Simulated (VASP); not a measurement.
Input of a VASP 6.6.1 run:

File INCAR:

```
SYSTEM = Ir
ALGO = Normal
EDIFF = 1E-6
ENCUT = 500
GGA = PS
GGA_COMPAT = .False.
ISIF = 2
ISMEAR = -1
LASPH = .True.
LCHARG = .False.
LREAL = .False.
LWAVE = .False.
NBANDS = 10
NELM = 120
PREC = Accurate
SIGMA = 0.1
```

The input KPOINTS:

```
k-points
0
Gamma
  20 20 20
  0 0 0
```

The input POSCAR:

```
Ir
1.0
    0.0000000000      1.9153991522      1.9153991522
    1.9153991522      0.0000000000      1.9153991522
    1.9153991522      1.9153991522      0.0000000000
Ir
1
Direct
    0.0000000000      0.0000000000      0.0000000000
```

Potentials or basis: VASP PAW PBE potentials, release 64 (Ir).

The run is started by

```bash
$ cat potpaw_PBE.64/Ir/POTCAR > POTCAR
$ mpirun -np 1 vasp_std > vasp.out
```

Problem. Estimate the band gap on the k mesh.

Solution. Zero (an odd number of electrons rules out a gap without spin polarisation).

Problem. What does it give for the pressure?

Solution. 1.0 GPa.

Caveat: the PAW data sets were made with another functional, which shifts forces and pressure a little; spin-orbit coupling is left out, which moves the levels of the heavy elements.

Timing: the PBEsol single point behind this took 19 s of wall time on one MPI rank of Intel Xeon Platinum 8488C (Sapphire Rapids). The host was shared, so the time is rough.
